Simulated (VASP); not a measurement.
A run of VASP 6.6.1 is set up as follows.

The input INCAR:

```
SYSTEM = HgS
ALGO     = Normal         ! electronic algorithm
EDIFF    = 1E-6           ! SCF threshold, eV
ENCUT    = 500            ! plane-wave cutoff, eV
GGA      = PS             ! functional
GGA_COMPAT= .FALSE.      
ISIF     = 2              ! what is computed and relaxed
ISMEAR   = 0              ! smearing method
LASPH    = .TRUE.         ! aspherical terms in the spheres
LCHARG   = .FALSE.        ! write CHGCAR
LREAL    = .FALSE.        ! projectors in reciprocal space
LWAVE    = .FALSE.        ! write WAVECAR
NBANDS   = 36             ! bands
NELM     = 120            ! most SCF steps
PREC     = Accurate       ! precision mode
SIGMA    = 0.02           ! smearing width, eV
```

Contents of KPOINTS:

```
k-points
0
G
  9 9 4
  0 0 0
```

The input POSCAR:

```
HgS
1.0
    4.1388796855      0.0000000000      0.0000000000
   -2.0694398427      3.5843749508      0.0000000000
    0.0000000000      0.0000000000      9.4077534917
Hg S
3 3
Direct
    0.7101272100      0.0000000000      0.6666666667
    0.0000000000      0.7101272100      0.3333333333
    0.2898727900      0.2898727900      0.0000000000
    0.4998003438      0.0000000000      0.1666666667
    0.0000000000      0.4998003438      0.8333333333
    0.5001996562      0.5001996562      0.5000000000
```

Potentials or basis: VASP PAW PBE potentials, release 64 (Hg, S).

The run is started by

```bash
$ cat potpaw_PBE.64/Hg/POTCAR potpaw_PBE.64/S/POTCAR > POTCAR
$ mpirun -np 1 vasp_std > vasp.out
```

Task: Predict the band gap on the k mesh.

Result: 1.25 eV, indirect (least direct gap 1.28 eV).

Task: What does it give for the pressure?

Result: 0.5 GPa.

Forces on the atoms (eV/Å):
```
Hg  -0.012  0.000  0.000
Hg   0.006 -0.010  0.000
Hg   0.006  0.010  0.000
S    0.084  0.000  0.000
S   -0.042  0.072  0.000
S   -0.042 -0.072  0.000
```

Caveat: the PAW data sets were made with another functional, which shifts forces and pressure a little; spin-orbit coupling is left out, which moves the levels of the heavy elements. A k mesh can miss the band edges.

Timing: the PBEsol single point behind this (6 atoms in its input) took 97 s of wall time on one MPI rank of AMD EPYC 9R45 (Zen 5). The host was shared with other jobs.
